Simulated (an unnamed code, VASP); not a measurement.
**Two plane-wave programs on MgO**

```
Mg O
1.0
     0.00000    2.14097    2.14097
     2.14097    0.00000    2.14097
     2.14097    2.14097    0.00000
Mg O
1 1
Direct
  0.00000 0.00000 0.00000
  0.50000 0.50000 0.50000
```

Alike in both runs: task single point; functional LDA; k mesh 10 × 10 × 10; occupations gaussian, width 0.02 eV; no spin polarisation.

|  | VASP | unnamed code |
| --- | --- | --- |
| version | VASP 6.6.1 | unnamed code |
| potentials or method | VASP PAW LDA potentials, release 64 (Mg_sv, O) | scalar-relativistic, plane waves, PAW |
| plane-wave cutoff (eV) | 840 | 420 |
| valence electrons in the cell | 16 | 16 |

|  | VASP | unnamed code | unnamed code less VASP |
| --- | --- | --- | --- |
| gap on the k mesh at the Fermi level (eV) | 4.20 | 4.20 | -0.006 |
| least direct gap on the mesh (eV) | 4.20 | 4.20 | -0.006 |
| pressure (GPa) | -12.2 | -12.4 | -0.21 |

The unnamed code warns that its potentials were made for another functional, while VASP's fit it. LDA's correlation is that of Perdew and Zunger in VASP and of Perdew and Wang (1992) in the unnamed code.

Cost of the runs:

- unnamed code: 0.22 s of wall time on 4 threads of an Intel Xeon 6975P-C (Granite Rapids), started by `dft run input.yaml --threads 4 --pin off --max-ram 10240MiB --backend cpu --events-out ev --progress --plain --runs-dir out`.

Each run was timed once on a host shared with other jobs, which can slow it. A run may also have computed things that aren't shown. The unnamed code was a development build. These times show the scale of the cost.
